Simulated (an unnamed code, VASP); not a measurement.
# One calculation of Sr, two programs

Contents of INCAR:

```
  PREC = Accurate
  ENCUT = 520
  EDIFF = 1E-6
  ISMEAR = 0
  SIGMA = 0.15
  LREAL = False
  LASPH = True
  NELM = 100
  ALGO = Fast
  ISIF = 2
  LWAVE = False
  LCHARG = False
  GGA = PE
  NBANDS = 17
```

The input KPOINTS:

```
regular mesh
0
Gamma
  12 12 6
```

The input POSCAR:

```
Sr
1.0
    3.9476748391      0.0000000000      0.0000000000
   -1.9738374196      4.2319035325      0.0000000000
    0.0000000000      0.0000000000      6.5223838647
Sr
2
Direct
    0.3333333333      0.6666666667      0.2500000000
    0.6666666667      0.3333333333      0.7500000000
```

Input for the unnamed code:

```yaml
crystal:
  lattice:
    - [3.9476748391, 0.0, 0.0]
    - [-1.9738374196, 4.2319035325, 0.0]
    - [0.0, 0.0, 6.5223838647]
  atoms:
    - { symbol: Sr, position: [0.3333333333, 0.6666666667, 0.25] }
    - { symbol: Sr, position: [0.6666666667, 0.3333333333, 0.75] }
basis:
  ecutwfc: 420
kpoints:
  mp_grid: { grid: [12, 12, 6] }
hamiltonian:
  xc: pbe
scf:
  occupations: { method: gaussian, width: 0.15 }
output:
  forces: true
  stress: true
  eigenvalues: true
```

Change from the starting cell: strain +e along x and -e along y -0.1100, strain +e along z and -e/2 along x and y -0.0700.

Alike in both runs: task single point; functional PBE; k mesh 12 × 12 × 6; occupations gaussian, width 0.15 eV; no spin polarisation.

|  | VASP | unnamed code |
| --- | --- | --- |
| version | VASP 6.6.1 | unnamed code |
| potentials or method | VASP PAW PBE potentials, release 64 (Sr_sv) | scalar-relativistic, plane waves, PAW |
| plane-wave cutoff (eV) | 520 | 420 |
| valence electrons in the cell | 20 | 20 |

```csv
,VASP,unnamed code,unnamed code less VASP
gap on the k mesh at the Fermi level (eV),none,none,-
pressure (GPa),0.6,0.6,0.00
"traceless stress, the component that is largest in VASP (GPa)",-2.64,-2.63,+0.006
rms of the force components (eV/Å),0.149,0.149,+0.0001
```

Atom by atom the forces differ by 0.000 eV/Å (rms over components). A gap of «none» marks a metal or a gap that the smearing closes.

Cost of the runs:

- unnamed code: 12 s of wall time on 1 thread of an Arm Neoverse V1, started by `dft run input.yaml --threads 1 --pin off --max-ram 2048MiB --backend cpu --events-out ev --progress --plain --runs-dir out`.

Each time is that of a single run on a shared host, so it is rough. A run may also have computed things that aren't shown. The unnamed code was a development build.
